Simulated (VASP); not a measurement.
Here is a VASP 6.6.1 calculation.

The input POSCAR:

```
H10SO4
1.0
    5.8284770000      0.0000000000      0.0000000000
    0.0000000000      5.8284770000      0.0000000000
    0.0000000000      0.0000000000      5.8284770000
O H S
4 10 1
Direct
    0.7877529584      0.7317520512      0.2730902086
    0.3639201115      0.4792504114      0.1548946663
    0.7883706155      0.1423184822      0.9799644058
    0.2045474315      0.2232144006      0.7171341673
    0.8161994977      0.8671218914      0.1796524203
    0.9381524539      0.6535669610      0.2955145915
    0.4039134065      0.6145344659      0.0770698761
    0.2912596207      0.3932759793      0.0304024533
    0.7099967968      0.2858208070      1.0273009570
    0.8782225614      0.1858633053      0.8433420943
    0.2047361601      0.2331655422      0.5478103457
    0.2862840498      0.0752683763      0.7655859327
    0.6571699605      0.7759488456      0.5454083460
    0.4007908069      0.5604380012      0.6407334197
    0.5194324349      0.7377570504      0.7294701515
```

INCAR.step1

```
SYSTEM = H10SO4
ALGO = Normal ; EDIFF = 1E-5
ENCUT = 580 ; GGA = PE
GGA_COMPAT = .False. ; ISMEAR = -1
LASPH = .True. ; LCHARG = .False.
LREAL = .False. ; LWAVE = .True.
NBANDS = 33 ; NELM = 120
PREC = Accurate ; SIGMA = 0.02
```

File INCAR.step2:

```
SYSTEM = H10SO4
ALGO = Normal ; EDIFF = 1E-6
ENCUT = 580 ; GGA_COMPAT = .False.
ISIF = 2 ; ISMEAR = -1
ISTART = 1 ; LASPH = .True.
LCHARG = .False. ; LMIXTAU = .True.
LREAL = .False. ; LWAVE = .False.
METAGGA = R2SCAN ; NBANDS = 33
NELM = 120 ; PREC = Accurate
SIGMA = 0.02
```

Contents of KPOINTS:

```
k-points
0
Gamma
  1 1 1
  0 0 0
```

Potentials or basis: VASP PAW PBE potentials, release 64 (O, H, S).

Run with:

```sh
$ cat potpaw_PBE.64/O/POTCAR potpaw_PBE.64/H/POTCAR potpaw_PBE.64/S/POTCAR > POTCAR
$ cp INCAR.step1 INCAR
$ mpirun -np 1 vasp_gam > vasp.out
$ cp INCAR.step2 INCAR
$ mpirun -np 1 vasp_gam > vasp.out
```

**Question.** Predict the pressure.

**Answer.** -1.5 GPa.

**Question.** Predict the largest force.

**Answer.** 2.225 eV/Å.

Stress tensor (GPa, compression positive):
```
-1.36  2.38 -0.84
 2.38 -1.61  0.13
-0.84  0.13 -1.42
```

Caveat: the k points lie up to 1.08 Å⁻¹ apart, too coarse for converged energies, forces and pressures; the PAW data sets were made with another functional, which shifts forces and pressure a little.

Time and hardware: the r2SCAN single point behind this (15 atoms in its input) took 2.5 min on one MPI rank of Intel Xeon 8481C. The host was shared with other jobs, which can slow a run.
